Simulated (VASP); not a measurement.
# TlIn2Se4 (I-4) in VASP: single point with PBE

Aim: the single point of TlIn2Se4 with PBE.

Everything below comes from runs of VASP 6.6.1. Logs are shortened: lines on timing, memory, paths and dates and some standing lists are left out, and cuts for length are marked.

## (1) The cell of the first run

The structure is tetragonal, space group I-4 (No. 82). The conventional cell has a = 5.772 Å, b = 5.772 Å, c = 11.816 Å, α = 90.00°, β = 90.00°, γ = 90.00°. Se (site symmetry 1) has 2 In at 2.59 to 2.61 Å and 1 Tl at 2.83 Å and 3 Se at 3.46 to 3.54 Å within 3.6 Å. Within 3.7 Å of Tl (site symmetry -4) lie 4 Se at 2.83 Å. In (site symmetry -4) has 4 Se at 2.61 Å within 3.4 Å. In (site symmetry -4) has 4 Se at 2.59 Å within 3.4 Å.

## (2) Single point, PBE

The input, INCAR:

```
SYSTEM = TlIn2Se4
ALGO     = Normal         ! electronic algorithm
EDIFF    = 1E-6           ! SCF threshold, eV
ENCUT    = 500            ! plane-wave cutoff, eV
GGA      = PE             ! functional
GGA_COMPAT= .False.      
ISIF     = 2              ! what is computed and relaxed
ISMEAR   = -1             ! smearing method
LASPH    = .True.         ! aspherical terms in the spheres
LCHARG   = .False.        ! write CHGCAR
LREAL    = .False.        ! projectors in reciprocal space
LWAVE    = .False.        ! write WAVECAR
NBANDS   = 40             ! bands
NELM     = 120            ! most SCF steps
PREC     = Accurate       ! precision mode
SIGMA    = 0.1            ! smearing width, eV
```

The input, KPOINTS:

```
k-points
0
Gamma
  5 5 5
  0 0 0
```

The input, POSCAR:

```
TlIn2Se4
1.0
    0.0000000000      5.7719440000      0.0000000000
    5.7719440000      0.0000000000      0.0000000000
    2.8859720000      2.8859720000     -5.9081320000
Se Tl In
4 1 2
Direct
    0.3849779914      0.4525969485      0.7014160906
    0.5474030515      0.0863940820      0.2985839094
    0.9136059180      0.8459869609      0.7014160906
    0.1540130391      0.6150220086      0.2985839094
    0.0000000000      0.0000000000      0.0000000000
    0.7500000000      0.2500000000      0.5000000000
    0.5000000000      0.5000000000      0.0000000000
```

Potentials or basis: VASP PAW PBE potentials, release 64 (Se, Tl_d, In_d).

Run with:

```console
$ cat potpaw_PBE.64/Se/POTCAR potpaw_PBE.64/Tl_d/POTCAR potpaw_PBE.64/In_d/POTCAR > POTCAR
$ mpirun -np 1 vasp_std > vasp.out
```

OUTCAR:

```text
SYSTEM = TlIn2Se4
   EDIFF = 1E-6
   ENCUT = 500
   GGA = PE
   ISIF = 2
   ISMEAR = -1
   LASPH = .True.
   LREAL = .False.
   NELM = 120
   PREC = Accurate

 ion  position               nearest neighbor table
   1  0.385  0.453  0.701-   7 2.59   6 2.61   5 2.83
   2  0.547  0.086  0.299-   7 2.59   6 2.61   5 2.83
   3  0.914  0.846  0.701-   7 2.59   6 2.61   5 2.83
   4  0.154  0.615  0.299-   7 2.59   6 2.61   5 2.83
   5  0.000  0.000  0.000-   1 2.83   2 2.83   3 2.83   4 2.83   7 4.08   7 4.08   7 4.08   7 4.08

   6  0.750  0.250  0.500-   1 2.61   2 2.61   3 2.61   4 2.61
   7  0.500  0.500  0.000-   1 2.59   2 2.59   3 2.59   4 2.59   5 4.08   5 4.08   5 4.08   5 4.08

  LATTYP: Found a body centered tetragonal cell.
 ALAT       =     5.7719440000
 C/A-ratio  =     2.0471896470

  Lattice vectors:

 A1 = (  -2.8859720000,   2.8859720000,   5.9081320000)
 A2 = (   2.8859720000,  -2.8859720000,   5.9081320000)
 A3 = (   2.8859720000,   2.8859720000,  -5.9081320000)

Analysis of symmetry for initial positions (statically):
=====================================================================
 Subroutine PRICEL returns:
 Original cell was already a primitive cell.

 Routine SETGRP: Setting up the symmetry group for a
 body centered tetragonal supercell.

 Subroutine GETGRP returns: Found  4 space group operations
 (whereof  4 operations were pure point group operations)
 out of a pool of 16 trial point group operations.

The static configuration has the point symmetry S_4 .

Analysis of symmetry for dynamics (positions and initial velocities):
=====================================================================
 Subroutine PRICEL returns:
 Original cell was already a primitive cell.

 Routine SETGRP: Setting up the symmetry group for a
 body centered tetragonal supercell.

 Subroutine GETGRP returns: Found  4 space group operations
 (whereof  4 operations were pure point group operations)
 out of a pool of 16 trial point group operations.

The dynamic configuration has the point symmetry S_4 .

 Subroutine INISYM returns: Found  4 space group operations
 (whereof  4 operations are pure point group operations),
 and found     1 'primitive' translations

----------------------------------------------------------------------------------------

                                     Primitive cell

  volume of cell :     196.8314

  direct lattice vectors                    reciprocal lattice vectors
     0.000000000  5.771944000  0.000000000     0.000000000  0.173251854  0.084629118
     5.771944000  0.000000000  0.000000000     0.173251854  0.000000000  0.084629118
     2.885972000  2.885972000 -5.908132000     0.000000000  0.000000000 -0.169258236

  length of vectors
     5.771944000  5.771944000  7.180786343     0.192816733  0.192816733  0.169258236

  position of ions in fractional coordinates (direct lattice)
     0.384977991  0.452596949  0.701416091
     0.547403051  0.086394082  0.298583909
     0.913605918  0.845986961  0.701416091
     0.154013039  0.615022009  0.298583909
     0.000000000  0.000000000  0.000000000
     0.750000000  0.250000000  0.500000000
     0.500000000  0.500000000  0.000000000

  ion indices of the primitive-cell ions
   primitive index   ion index
                 1           1
                 2           2
                 3           3
                 4           4
                 5           5
                 6           6
                 7           7

----------------------------------------------------------------------------------------

 KPOINTS: k-points

Automatic generation of k-mesh.
 Grid dimensions read from file:
 generate k-points for:    5    5    5

 Generating k-lattice:

  Cartesian coordinates                     Fractional coordinates (reciprocal lattice)
     0.000000000  0.034650371  0.016925824     0.200000000  0.000000000 -0.000000000
     0.034650371  0.000000000  0.016925824     0.000000000  0.200000000 -0.000000000
     0.000000000  0.000000000 -0.033851647     0.000000000  0.000000000  0.200000000

  Length of vectors
     0.038563347  0.038563347  0.033851647

  Shift w.r.t. Gamma in fractional coordinates (k-lattice)
     0.000000000  0.000000000  0.000000000

 Subroutine IBZKPT returns following result:
 ===========================================

 Found     21 irreducible k-points:

 Following reciprocal coordinates:
            Coordinates               Weight
  0.000000  0.000000  0.000000      1.000000
  0.200000  0.000000 -0.000000      8.000000
  0.400000  0.000000 -0.000000      8.000000
  0.200000  0.200000 -0.000000      8.000000
  0.400000  0.200000 -0.000000      8.000000
 -0.200000 -0.400000  0.000000      8.000000
[... 13 lines left out ...]
  0.000000  0.000000  0.400000      2.000000
 -0.200000  0.000000  0.400000      4.000000
   k-points           NKPTS =     21   k-points in BZ     NKDIM =     21   number of bands    NBANDS=     40
   number of dos      NEDOS =    301   number of ions     NIONS =      7
   total plane-waves  NPLWV =  95256
   dimension x,y,z NGX =    42 NGY =   42 NGZ =   54
   dimension x,y,z NGXF=    84 NGYF=   84 NGZF=  108
   ions per type =               4   1   2
   NGX,Y,Z   is equivalent  to a cutoff of  12.10, 12.10, 12.50 a.u.
   NGXF,Y,Z  is equivalent  to a cutoff of  24.19, 24.19, 25.00 a.u.
 SYSTEM =  TlIn2Se4
   PREC   = accura    normal or accurate (medium, high low for compatibility)
   ISTART =      0    job   : 0-new  1-cont  2-samecut
   ICHARG =      2    charge: 1-file 2-atom 10-const
   ISPIN  =      1    spin polarized calculation?
   LNONCOLLINEAR =      F non collinear calculations
   LSORBIT =      F    spin-orbit coupling
   LASPH  =      T    aspherical Exc in radial PAW
   ENCUT  =  500.0 eV  36.75 Ry    6.06 a.u.  10.52 10.52 13.09*2*pi/ulx,y,z
   NELM   =    120;   NELMIN=  2; NELMDL= -5     # of ELM steps
   EDIFF  = 0.1E-05   stopping-criterion for ELM
   LREAL  =      F    real-space projection
   EDIFFG = 0.1E-04   stopping-criterion for IOM
   NSW    =      0    number of steps for IOM
   IBRION =     -1    ionic relax: 0-MD 1-quasi-New 2-CG
   NFREE  =      0    steps in history (QN), initial steepest desc. (CG)
   ISIF   =      2    stress and relaxation
   ISYM   =      2    0-nonsym 1-usesym 2-fastsym
   POTIM  = 0.5000    time-step for ionic-motion
   TEBEG  =    0.0;   TEEND  =   0.0 temperature during run
   PSTRESS=    0.0 pullay stress
   NELECT =      63.0000    total number of electrons
   NUPDOWN=      -1.0000    fix difference up-down
   EMIN   =  10.00;   EMAX   =-10.00  energy-range for DOS
   EFERMI =   0.00;   METHOD = LEGACY
   ISMEAR =    -1;   SIGMA  =   0.10  broadening in eV -4-tet -1-fermi 0-gaus
   EFERMI_NEDOS =   21; number of points for ismear=-14 and -15
   IALGO  =     38    algorithm
   IMIX   =      4    mixing-type and parameters
     AMIX     =   0.40;   BMIX     =  1.00
     AMIX_MAG =   1.60;   BMIX_MAG =  1.00
  volume/ion in A,a.u.               =      28.12       189.75
  Fermi-wavevector in a.u.,A,eV,Ry     =   1.119842  2.116195 17.062343  1.254047
  Thomas-Fermi vector in A             =   2.256484
   LORBIT       =      0    0 simple, 1 ext, 2 COOP (PROOUT), +10 PAW based schemes
   GGA     = PE    functional components
   LHFCALC =     F    Hartree Fock is set to
   AEXX    =    0.0000 exact exchange contribution
   IVDW    =     0    specifies the selected vdW correction
   LEPSILON=     F    determine dielectric tensor
   LRPA    =     F    only Hartree local field effects (RPA)
 non-spin polarized calculation
  energy-cutoff  :      500.00
  volume of cell :      196.83
 maximum number of plane-waves:      5050
 NGX is ok and might be reduce to    42

 number of electron      62.9999991 magnetization

 Free energy of the ion-electron system (eV)
  ---------------------------------------------------
  ext. energy  EPLUGINS =         0.00000000
  ---------------------------------------------------
  free energy    TOTEN  =       -23.91499840 eV

  energy without entropy =      -23.82856687  energy(sigma->0) =      -23.87178264

 E-fermi :   4.6936     XC(G=0):  -9.1153

 val. band max:        4.6487502862   @ k =   0.2000   0.2000  -0.0000
 cond. band min:       4.7126842014   @ k =  -0.2000  -0.4000   0.2000
 fundamental gap:      0.0639339152
 Fermi energy:         4.6935828076

 k-point     1 :       0.0000    0.0000    0.0000
  band No.  band energies     occupation
      1     -10.8275      2.00000
      2     -10.7771      2.00000
      3     -10.7771      2.00000
      4     -10.5737      2.00000
      5     -10.5336      2.00000
      6     -10.5336      2.00000
[... 32 lines left out ...]
     39       8.8848      0.00000
     40       8.8848      0.00000

 k-point     2 :       0.2000    0.0000   -0.0000
  band No.  band energies     occupation
      1     -10.8368      2.00000
      2     -10.7866      2.00000
      3     -10.7625      2.00000
      4     -10.5869      2.00000
      5     -10.5415      2.00000
      6     -10.5312      2.00000
[... 32 lines left out ...]
     39       8.9092      0.00000
     40       9.1213      0.00000

 k-point     3 :       0.4000    0.0000   -0.0000
  band No.  band energies     occupation
      1     -10.8473      2.00000
      2     -10.8007      2.00000
      3     -10.7399      2.00000
      4     -10.6139      2.00000
      5     -10.5457      2.00000
      6     -10.5269      2.00000
[... 32 lines left out ...]
     39       9.0720      0.00000
     40       9.2788      0.00000

 k-point     4 :       0.2000    0.2000   -0.0000
  band No.  band energies     occupation
      1     -10.8518      2.00000
      2     -10.7741      2.00000
      3     -10.7619      2.00000
      4     -10.6052      2.00000
      5     -10.5389      2.00000
      6     -10.5365      2.00000
[... 32 lines left out ...]
     39       9.0451      0.00000
     40       9.2214      0.00000
[... 643 lines left out ...]
     39       8.8733      0.00000
     40       9.4899      0.00000

 k-point    20 :       0.0000    0.0000    0.4000
  band No.  band energies     occupation
      1     -10.8077      2.00000
      2     -10.7877      2.00000
      3     -10.7877      2.00000
      4     -10.6302      2.00000
      5     -10.5298      2.00000
      6     -10.5179      2.00000
[... 32 lines left out ...]
     39       9.0170      0.00000
     40       9.7668      0.00000

 k-point    21 :      -0.2000    0.0000    0.4000
  band No.  band energies     occupation
      1     -10.8278      2.00000
      2     -10.7941      2.00000
      3     -10.7623      2.00000
      4     -10.6348      2.00000
      5     -10.5351      2.00000
      6     -10.5227      2.00000
[... 32 lines left out ...]
     39       9.1469      0.00000
     40       9.3895      0.00000

------------------------ aborting loop because EDIFF is reached ----------------------------------------

  FORCE on cell =-STRESS in cart. coord.  units (eV):
  Direction    XX          YY          ZZ          XY          YZ          ZX
  --------------------------------------------------------------------------------------
  -------------------------------------------------------------------------------------
  Total        5.8372196      5.8372196      4.7797610      0.0000005      0.0000000      0.0000000
  in kB       47.5140669     47.5140669     38.9065173      0.0000038      0.0000000      0.0000000
  external PRESSURE =      44.6448837 kB  Pullay stress =       0.0000000 kB

 VOLUME and BASIS-vectors are now :
 -----------------------------------------------------------------------------
  energy-cutoff  :      500.00
  volume of cell :      196.83
      direct lattice vectors                 reciprocal lattice vectors
     0.000000000  5.771944000  0.000000000     0.000000000  0.173251854  0.084629118
     5.771944000  0.000000000  0.000000000     0.173251854  0.000000000  0.084629118
     2.885972000  2.885972000 -5.908132000     0.000000000  0.000000000 -0.169258236

 POSITION                                       TOTAL-FORCE (eV/Angst)
 -----------------------------------------------------------------------------------
      4.63663      4.24634     -4.14406        -0.024738     -0.036607     -0.013020
      1.36037      4.02128     -1.76407        -0.036607      0.024738      0.013020
      6.90726      7.29755     -4.14406         0.024738      0.036607     -0.013020
      4.41158      1.75066     -1.76407         0.036607     -0.024738      0.013020
      0.00000      0.00000      0.00000        -0.000000      0.000000      0.000000
      2.88597      5.77194     -2.95407        -0.000000      0.000000      0.000000
      2.88597      2.88597      0.00000        -0.000000      0.000000      0.000000
 -----------------------------------------------------------------------------------
    total drift:                               -0.000002     -0.000004      0.000002

  FREE ENERGIE OF THE ION-ELECTRON SYSTEM (eV)
  ---------------------------------------------------
  free  energy   TOTEN  =       -23.9149984050 eV

  energy  without entropy=      -23.8285668701  energy(sigma->0) =      -23.87178264
```

Run time: 2.9 min. Hardware: 1 thread of Intel Xeon (Emerald Rapids), shared host; peak memory 0.39 GiB.

What came out:

```yaml
Free_energy: -23.9150 eV
Pressure: 4.5 GPa
Largest_force: 0.046 eV/Å
Band_gap_on_the_k_mesh: zero (an odd number of electrons rules out a gap without spin polarisation)
```

Forces in eV/Å, atoms in the order of the input:
```
Se  -0.025 -0.037 -0.013
Se  -0.037  0.025  0.013
Se   0.025  0.037 -0.013
Se   0.037 -0.025  0.013
Tl   0.000  0.000  0.000
In   0.000  0.000  0.000
In   0.000  0.000  0.000
```

Caveat: the cell stands under pressure; spin-orbit coupling is left out, which moves the levels of the heavy elements; an odd number of electrons without spin polarisation forces a metal; a magnetic or distorted state may lie lower.

The gap in the log of VASP goes by the Fermi energy; the results here count the filled bands.